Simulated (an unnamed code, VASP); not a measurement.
Se in VASP and in the unnamed code

```
Se
1.0
     4.35517    0.06533    0.06533
    -2.12101    3.73902    0.02391
     0.07424    0.07424    4.94945
Se
3
Direct
  0.21700 0.00000 0.16667
  0.00000 0.21700 0.83333
  0.78300 0.78300 0.50000
```

Change from the starting cell: equal xy, yz and zx shear strains of +3 %, PAW files.

Alike in both runs: task electric field gradients; functional LDA; k mesh 8 × 8 × 6; occupations fermi-dirac, width 0.03 eV; no spin polarisation.

```csv
,VASP,unnamed code
version,VASP 6.6.1,unnamed code
potentials or method,"VASP PAW LDA potentials, release 64 (Se)","PAW with the unnamed code's default frozen-core files, scalar-relativistic"
plane-wave cutoff (eV),520,420
valence electrons in the cell,18,48
```

```csv
,VASP,unnamed code,unnamed code less VASP
pressure (GPa),1.7,1.5,-0.27
"traceless stress, the component that is largest in VASP (GPa)",1.55,1.43,-0.119
rms of the force components (eV/Å),0.619,0.583,-0.0360
size of Vzz on the site where it differs most (V/Å²),467.7,483.3,+15.62
```

LDA's correlation is that of Perdew and Zunger in VASP and of Perdew and Wang (1992) in the unnamed code. Atom by atom the forces differ by 0.037 eV/Å (rms over components). VASP's potentials hold 18 valence electrons a cell and the unnamed code's 48, so a difference there can come from the potentials and not from the codes.

How long it took:

- unnamed code: 43 s of wall time on 1 thread of an Arm Neoverse V1, started by `dft run input.yaml --threads 1 --pin off --max-ram 6144MiB --backend cpu --events-out ev --progress --plain --runs-dir out`.

Each time is that of a single run on a shared host, so it is rough. A time includes anything else that the run computed. The unnamed code was a development build.
